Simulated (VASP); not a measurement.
# Cs (P6_3/mmc) in VASP: further runs, part 2 of 2

VASP 6.6.1. The steps go on from the part before.

## Step 4: Single point, PBE (121.51 Å³/atom)

This run uses another cell than the first one, of 121.51 Å³/atom.

Contents of INCAR:

```
PREC     = Accurate       # precision mode
ENCUT    = 520            # plane-wave cutoff, eV
EDIFF    = 1E-6           # SCF threshold, eV
ISMEAR   = -1             # smearing method
SIGMA    = 0.1            # smearing width, eV
LREAL    = F              # projectors in reciprocal space
LASPH    = T              # aspherical terms in the spheres
NELM     = 80             # most SCF steps
ALGO     = Normal         # electronic algorithm
ISIF     = 2              # what is computed and relaxed
LWAVE    = F              # write WAVECAR
LCHARG   = T              # write CHGCAR
GGA      = PE             # functional
LELF     = T              # ELF
LVHAR    = T            
NBANDS   = 16             # bands
```

Contents of KPOINTS:

```
regular mesh
0
Gamma
  8 8 4
```

Contents of POSCAR:

```
Cs
1.0
    5.5530133986      0.0000000000      0.0000000000
   -2.7765066993      4.8090506707      0.0000000000
    0.0000000000      0.0000000000      9.1001935726
Cs
2
Direct
    0.3333333333      0.6666666667      0.2500000000
    0.6666666667      0.3333333333      0.7500000000
```

Potentials or basis: VASP PAW PBE potentials, release 64 (Cs_sv).

The run is started by

```bash
$ cat potpaw_PBE.64/Cs_sv/POTCAR > POTCAR
$ mpirun -np 1 vasp_std > vasp.out
```

OUTCAR:

```text
PREC = Accurate
   ENCUT = 520
   EDIFF = 1E-6
   ISMEAR = -1
   LREAL = F
   LASPH = T
   NELM = 80
   ISIF = 2
   GGA = PE

 ion  position               nearest neighbor table
   1  0.333  0.667  0.250-
   2  0.667  0.333  0.750-

  LATTYP: Found a hexagonal cell.
 ALAT       =     5.5530133986
 C/A-ratio  =     1.6387847317

  Lattice vectors:

 A1 = (   5.5530133986,   0.0000000000,   0.0000000000)
 A2 = (  -2.7765066993,   4.8090506707,   0.0000000000)
 A3 = (   0.0000000000,   0.0000000000,   9.1001935726)

Analysis of symmetry for initial positions (statically):
=====================================================================
 Subroutine PRICEL returns:
 Original cell was already a primitive cell.

 Routine SETGRP: Setting up the symmetry group for a
 hexagonal supercell.

 Subroutine GETGRP returns: Found 24 space group operations
 (whereof 12 operations were pure point group operations)
 out of a pool of 24 trial point group operations.

The static configuration has the point symmetry D_3d.
 The point group associated with its full space group is D_6h.

Analysis of symmetry for dynamics (positions and initial velocities):
=====================================================================
 Subroutine PRICEL returns:
 Original cell was already a primitive cell.

 Routine SETGRP: Setting up the symmetry group for a
 hexagonal supercell.

 Subroutine GETGRP returns: Found 24 space group operations
 (whereof 12 operations were pure point group operations)
 out of a pool of 24 trial point group operations.

The dynamic configuration has the point symmetry D_3d.
 The point group associated with its full space group is D_6h.

 Subroutine INISYM returns: Found 24 space group operations
 (whereof 12 operations are pure point group operations),
 and found     1 'primitive' translations

----------------------------------------------------------------------------------------

                                     Primitive cell

  volume of cell :     243.0181

  direct lattice vectors                    reciprocal lattice vectors
     5.553013399  0.000000000  0.000000000     0.180082404  0.103970624  0.000000000
    -2.776506699  4.809050671  0.000000000     0.000000000  0.207941248  0.000000000
     0.000000000  0.000000000  9.100193573     0.000000000  0.000000000  0.109887772

  length of vectors
     5.553013399  5.553013399  9.100193573     0.207941248  0.207941248  0.109887772

  position of ions in fractional coordinates (direct lattice)
     0.333333333  0.666666667  0.250000000
     0.666666667  0.333333333  0.750000000

  ion indices of the primitive-cell ions
   primitive index   ion index
                 1           1
                 2           2

----------------------------------------------------------------------------------------

 KPOINTS: regular mesh

Automatic generation of k-mesh.
 Grid dimensions read from file:
 generate k-points for:    8    8    4

 Generating k-lattice:

  Cartesian coordinates                     Fractional coordinates (reciprocal lattice)
     0.022510300  0.012996328  0.000000000     0.125000000  0.000000000  0.000000000
     0.000000000  0.025992656  0.000000000     0.000000000  0.125000000  0.000000000
     0.000000000  0.000000000  0.027471943     0.000000000  0.000000000  0.250000000

  Length of vectors
     0.025992656  0.025992656  0.027471943

  Shift w.r.t. Gamma in fractional coordinates (k-lattice)
     0.000000000  0.000000000  0.000000000

 Subroutine IBZKPT returns following result:
 ===========================================

 Found     30 irreducible k-points:

 Following reciprocal coordinates:
            Coordinates               Weight
  0.000000  0.000000  0.000000      1.000000
  0.125000  0.000000  0.000000      6.000000
  0.250000  0.000000  0.000000      6.000000
  0.375000  0.000000  0.000000      6.000000
  0.500000  0.000000  0.000000      3.000000
  0.125000  0.125000  0.000000      6.000000
[... 16 lines left out ...]
  0.250000  0.000000  0.500000      6.000000
  0.375000  0.000000  0.500000      6.000000
 [... further k-points ...]
   k-points           NKPTS =     30   k-points in BZ     NKDIM =     30   number of bands    NBANDS=     16
   number of dos      NEDOS =    301   number of ions     NIONS =      2
   total plane-waves  NPLWV = 123480
   dimension x,y,z NGX =    42 NGY =   42 NGZ =   70
   dimension x,y,z NGXF=    84 NGYF=   84 NGZF=  140
   ions per type =               2
   NGX,Y,Z   is equivalent  to a cutoff of  12.57, 12.57, 12.79 a.u.
   NGXF,Y,Z  is equivalent  to a cutoff of  25.15, 25.15, 25.58 a.u.
 SYSTEM =  unknown system
   PREC   = accura    normal or accurate (medium, high low for compatibility)
   ISTART =      0    job   : 0-new  1-cont  2-samecut
   ICHARG =      2    charge: 1-file 2-atom 10-const
   ISPIN  =      1    spin polarized calculation?
   LNONCOLLINEAR =      F non collinear calculations
   LSORBIT =      F    spin-orbit coupling
   LASPH  =      T    aspherical Exc in radial PAW
   ENCUT  =  520.0 eV  38.22 Ry    6.18 a.u.  10.32 10.32 16.92*2*pi/ulx,y,z
   NELM   =     80;   NELMIN=  2; NELMDL= -5     # of ELM steps
   EDIFF  = 0.1E-05   stopping-criterion for ELM
   LREAL  =      F    real-space projection
   EDIFFG = 0.1E-04   stopping-criterion for IOM
   NSW    =      0    number of steps for IOM
   IBRION =     -1    ionic relax: 0-MD 1-quasi-New 2-CG
   NFREE  =      0    steps in history (QN), initial steepest desc. (CG)
   ISIF   =      2    stress and relaxation
   ISYM   =      2    0-nonsym 1-usesym 2-fastsym
   POTIM  = 0.5000    time-step for ionic-motion
   TEBEG  =    0.0;   TEEND  =   0.0 temperature during run
   PSTRESS=    0.0 pullay stress
   NELECT =      18.0000    total number of electrons
   NUPDOWN=      -1.0000    fix difference up-down
   EMIN   =  10.00;   EMAX   =-10.00  energy-range for DOS
   EFERMI =   0.00;   METHOD = LEGACY
   ISMEAR =    -1;   SIGMA  =   0.10  broadening in eV -4-tet -1-fermi 0-gaus
   EFERMI_NEDOS =   21; number of points for ismear=-14 and -15
   IALGO  =     38    algorithm
   IMIX   =      4    mixing-type and parameters
     AMIX     =   0.40;   BMIX     =  1.00
     AMIX_MAG =   1.60;   BMIX_MAG =  1.00
  volume/ion in A,a.u.               =     121.51       819.98
  Fermi-wavevector in a.u.,A,eV,Ry     =   0.687521  1.299227  6.431275  0.472685
  Thomas-Fermi vector in A             =   1.768060
   LORBIT       =      0    0 simple, 1 ext, 2 COOP (PROOUT), +10 PAW based schemes
   GGA     = PE    functional components
   LHFCALC =     F    Hartree Fock is set to
   AEXX    =    0.0000 exact exchange contribution
   IVDW    =     0    specifies the selected vdW correction
   LEPSILON=     F    determine dielectric tensor
   LRPA    =     F    only Hartree local field effects (RPA)
 non-spin polarized calculation
  energy-cutoff  :      520.00
  volume of cell :      243.02
 maximum number of plane-waves:      6610
 NGX is ok and might be reduce to    42

 number of electron      18.0000000 magnetization

 Free energy of the ion-electron system (eV)
  ---------------------------------------------------
  ext. energy  EPLUGINS =         0.00000000
  ---------------------------------------------------
  free energy    TOTEN  =        -1.74198362 eV

  energy without entropy =       -1.66025385  energy(sigma->0) =       -1.70111873

 E-fermi :   0.3071     XC(G=0):  -5.2691

 val. band max:        0.2974987724   @ k =   0.0000   0.0000   0.0000
 cond. band min:       0.3091383305   @ k =   0.5000   0.0000   0.0000
 fundamental gap:      0.0116395581
 Fermi energy:         0.3071035244

 k-point     1 :       0.0000    0.0000    0.0000
  band No.  band energies     occupation
      1     -23.5620      2.00000
      2     -23.5575      2.00000
      3     -10.4248      2.00000
      4     -10.3294      2.00000
      5     -10.3294      2.00000
      6     -10.3142      2.00000
[... 8 lines left out ...]
     15       2.9804      0.00000
     16       2.9804      0.00000
[... 419 lines left out ...]
 k-point    24 :       0.3750    0.0000    0.5000
  band No.  band energies     occupation
      1     -23.5571      2.00000
      2     -23.5571      2.00000
      3     -10.4105      2.00000
      4     -10.4105      2.00000
      5     -10.3444      2.00000
      6     -10.3444      2.00000
[... 8 lines left out ...]
     15       3.0852      0.00000
     16       3.0852      0.00000

 [... further k-points ...]

------------------------ aborting loop because EDIFF is reached ----------------------------------------

  FORCE on cell =-STRESS in cart. coord.  units (eV):
  Direction    XX          YY          ZZ          XY          YZ          ZX
  --------------------------------------------------------------------------------------
  -------------------------------------------------------------------------------------
  Total       -0.0908984     -0.0908984     -0.1246123     -0.0000000      0.0000000      0.0000000
  in kB       -0.5992776     -0.5992776     -0.8215480     -0.0000000      0.0000000      0.0000000
  external PRESSURE =      -0.6733678 kB  Pullay stress =       0.0000000 kB

 VOLUME and BASIS-vectors are now :
 -----------------------------------------------------------------------------
  energy-cutoff  :      520.00
  volume of cell :      243.02
      direct lattice vectors                 reciprocal lattice vectors
     5.553013399  0.000000000  0.000000000     0.180082404  0.103970624  0.000000000
    -2.776506699  4.809050671  0.000000000     0.000000000  0.207941248  0.000000000
     0.000000000  0.000000000  9.100193573     0.000000000  0.000000000  0.109887772

 POSITION                                       TOTAL-FORCE (eV/Angst)
 -----------------------------------------------------------------------------------
     -0.00000      3.20603      2.27505        -0.000000      0.000000      0.000000
      2.77651      1.60302      6.82515         0.000000     -0.000000     -0.000000
 -----------------------------------------------------------------------------------
    total drift:                               -0.000000      0.000000     -0.000000

  FREE ENERGIE OF THE ION-ELECTRON SYSTEM (eV)
  ---------------------------------------------------
  free  energy   TOTEN  =        -1.7419836153 eV

  energy  without entropy=       -1.6602538482  energy(sigma->0) =       -1.70111873
```

Wall time 45 s (1 thread of AMD EPYC 9R45 (Zen 5), shared host); peak memory 0.35 GiB.

What came out:

```
Free energy            : -1.7420 eV
Pressure               : -0.1 GPa
Band gap on the k mesh : zero (bands 9 and 10 overlap by 1.62 eV)
```

Caveat: spin-orbit coupling is left out, which moves the levels of the heavy elements.

## Step 5: Single point, PBE (126.18 Å³/atom)

This run uses another cell than the first one, of 126.18 Å³/atom.

Contents of INCAR:

```
PREC = Accurate ; ENCUT = 520
EDIFF = 1E-6 ; ISMEAR = -1
SIGMA = 0.1 ; LREAL = F
LASPH = T ; NELM = 100
ALGO = Normal ; ISIF = 2
LWAVE = F ; LCHARG = F
GGA = PE ; NBANDS = 16
```

Contents of KPOINTS:

```
Automatic mesh
0
Gamma
  8 8 4
```

Contents of POSCAR:

```
Cs
1.0
    5.6233121703      0.0000000000      0.0000000000
   -2.8116560851      4.8699311929      0.0000000000
    0.0000000000      0.0000000000      9.2153981262
Cs
2
Direct
    0.3333333333      0.6666666667      0.2500000000
    0.6666666667      0.3333333333      0.7500000000
```

The run is started by

```bash
$ cat potpaw_PBE.64/Cs_sv/POTCAR > POTCAR
$ mpirun -np 1 vasp_std > vasp.out
```

Wall time 44 s (1 thread of AMD EPYC 9R45 (Zen 5), shared host); peak memory 0.34 GiB.

Results (log left out):

```
Free energy            : -1.7368 eV
Pressure               : -0.1 GPa
Band gap on the k mesh : zero (bands 9 and 10 overlap by 1.61 eV)
```

Levels at points of the mesh, in eV from the Fermi level:
```tsv
k point	band 5	band 6	band 7	band 8	band 9	band 10	band 11	band 12	band 13	band 14
(0.00, 0.00, 0.00)	-10.66	-10.65	-10.65	-10.65	-1.57	0.00	0.69	2.36	2.36	2.37
(0.50, 0.00, 0.00)	-10.70	-10.68	-10.67	-10.66	0.00	0.33	0.84	1.00	1.58	1.93
(0.00, 0.00, 0.50)	-10.65	-10.65	-10.65	-10.65	-1.01	-1.01	1.62	1.62	2.37	2.37
(0.50, 0.00, 0.50)	-10.67	-10.67	-10.67	-10.67	0.22	0.22	0.86	0.86	1.67	1.67
```

Caveat: spin-orbit coupling is left out, which moves the levels of the heavy elements.

## Step 6: Single point, PBE (130.86 Å³/atom)

This run uses another cell than the first one, of 130.86 Å³/atom.

Contents of INCAR:

```
SYSTEM = Cs
ALGO     = Normal         ! electronic algorithm
EDIFF    = 1E-6           ! SCF threshold, eV
ENCUT    = 520            ! plane-wave cutoff, eV
GGA      = PE             ! functional
ISIF     = 2              ! what is computed and relaxed
ISMEAR   = -1             ! smearing method
LASPH    = .TRUE.         ! aspherical terms in the spheres
LCHARG   = .FALSE.        ! write CHGCAR
LREAL    = .FALSE.        ! projectors in reciprocal space
LWAVE    = .FALSE.        ! write WAVECAR
NBANDS   = 16             ! bands
NELM     = 60             ! most SCF steps
PREC     = Accurate       ! precision mode
SIGMA    = 0.1            ! smearing width, eV
```

Contents of KPOINTS:

```
k-points
0
G
  8 8 4
  0 0 0
```

Contents of POSCAR:

```
Cs
1.0
    5.6918959072      0.0000000000      0.0000000000
   -2.8459479536      4.9293264513      0.0000000000
    0.0000000000      0.0000000000      9.3277921072
Cs
2
Direct
    0.3333333333      0.6666666667      0.2500000000
    0.6666666667      0.3333333333      0.7500000000
```

Potentials or basis: VASP PAW PBE potentials, release 64 (Cs_sv).

The run is started by

```bash
$ cat potpaw_PBE.64/Cs_sv/POTCAR > POTCAR
$ mpirun -np 1 vasp_std > vasp.out
```

Wall time 43 s (1 thread of AMD EPYC 9R45 (Zen 5), shared host); peak memory 0.34 GiB.

It converged, with:

* Free energy: -1.7283 eV
* Pressure: -0.2 GPa
* Band gap on the k mesh: zero (bands 9 and 10 overlap by 1.59 eV)

Levels at points of the mesh, in eV from the Fermi level:
| k point | band 7 | band 8 | band 9 | band 10 | band 11 | band 12 |
| --- | --- | --- | --- | --- | --- | --- |
| (0.00, 0.00, 0.00) | -10.67 | -10.67 | -1.53 | 0.01 | 0.67 | 2.34 |
| (0.50, 0.00, 0.00) | -10.69 | -10.69 | 0.00 | 0.33 | 0.85 | 1.01 |
| (0.00, 0.00, 0.50) | -10.68 | -10.68 | -0.99 | -0.99 | 1.60 | 1.60 |
| (0.50, 0.00, 0.50) | -10.70 | -10.70 | 0.23 | 0.23 | 0.83 | 0.83 |

Caveat: spin-orbit coupling is left out, which moves the levels of the heavy elements.

## Step 7: Single point, PBE

This run uses another cell than the first one, of 116.84 Å³/atom.

Contents of INCAR:

```
SYSTEM = Cs
PREC     = Accurate       ! precision mode
ENCUT    = 520            ! plane-wave cutoff, eV
EDIFF    = 1E-6           ! SCF threshold, eV
ISMEAR   = -1             ! smearing method
SIGMA    = 0.1            ! smearing width, eV
LREAL    = .FALSE.        ! projectors in reciprocal space
LASPH    = .TRUE.         ! aspherical terms in the spheres
NELM     = 60             ! most SCF steps
ALGO     = Normal         ! electronic algorithm
ISIF     = 2              ! what is computed and relaxed
LWAVE    = .FALSE.        ! write WAVECAR
LCHARG   = .TRUE.         ! write CHGCAR
GGA      = PE             ! functional
LELF     = .TRUE.         ! ELF
LVHAR    = .TRUE.       
NBANDS   = 16             ! bands
```

Contents of KPOINTS:

```
regular mesh
0
G
  11 11 6
  0 0 0
```

Contents of POSCAR:

```
Cs
1.0
    5.4808881778      0.0000000000      0.0000000000
   -2.7404440889      4.7465883973      0.0000000000
    0.0000000000      0.0000000000      8.9819958619
Cs
2
Direct
    0.3333333333      0.6666666667      0.2500000000
    0.6666666667      0.3333333333      0.7500000000
```

The run is started by

```bash
$ cat potpaw_PBE.64/Cs_sv/POTCAR > POTCAR
$ mpirun -np 1 vasp_std > vasp.out
```

It took 89 s on 1 thread of AMD EPYC 9R45 (Zen 5), shared host; peak memory 0.41 GiB.

Results (log left out):

```yaml
Free_energy: -1.7442 eV
Pressure: 0.0 GPa
Band_gap_on_the_k_mesh: zero (bands 9 and 10 overlap by 1.71 eV)
```

Levels at points of the mesh, in eV from the Fermi level:
```
           k point  band 7  band 8  band 9  band 10  band 11  band 12
(0.00, 0.00, 0.00)  -10.60  -10.60   -1.66    -0.03     0.74     2.39
(0.00, 0.00, 0.50)  -10.61  -10.61   -1.06    -1.06     1.63     1.63
```

Caveat: spin-orbit coupling is left out, which moves the levels of the heavy elements.

## Step 8: The runs side by side

```tsv
cell	k mesh	gap on the mesh (eV)	pressure (GPa)
a = 5.407, b = 5.407, c = 8.861 Å, angles 90.0, 90.0, 120.0°, 2 atoms	8 × 8 × 4	none	0.1
a = 5.481, b = 5.481, c = 8.982 Å, angles 90.0, 90.0, 120.0°, 2 atoms	8 × 8 × 4	none	0.0
a = 5.553, b = 5.553, c = 9.100 Å, angles 90.0, 90.0, 120.0°, 2 atoms	8 × 8 × 4	none	-0.1
a = 5.623, b = 5.623, c = 9.215 Å, angles 90.0, 90.0, 120.0°, 2 atoms	8 × 8 × 4	none	-0.1
a = 5.692, b = 5.692, c = 9.328 Å, angles 90.0, 90.0, 120.0°, 2 atoms	8 × 8 × 4	none	-0.2
a = 5.481, b = 5.481, c = 8.982 Å, angles 90.0, 90.0, 120.0°, 2 atoms	11 × 11 × 6	none	0.0
```

Alike in all rows: task single point; level PBE; potentials or basis VASP PAW PBE potentials, release 64 (Cs_sv); no spin polarisation; cutoff (eV) 520; smearing fermi-dirac 0.1 eV.

Caveats: spin-orbit coupling is left out, which moves the levels of the heavy elements.

Absolute energies hang on the potentials; compare differences alone.

The gap in the log of VASP goes by the Fermi energy; the results here count the filled bands.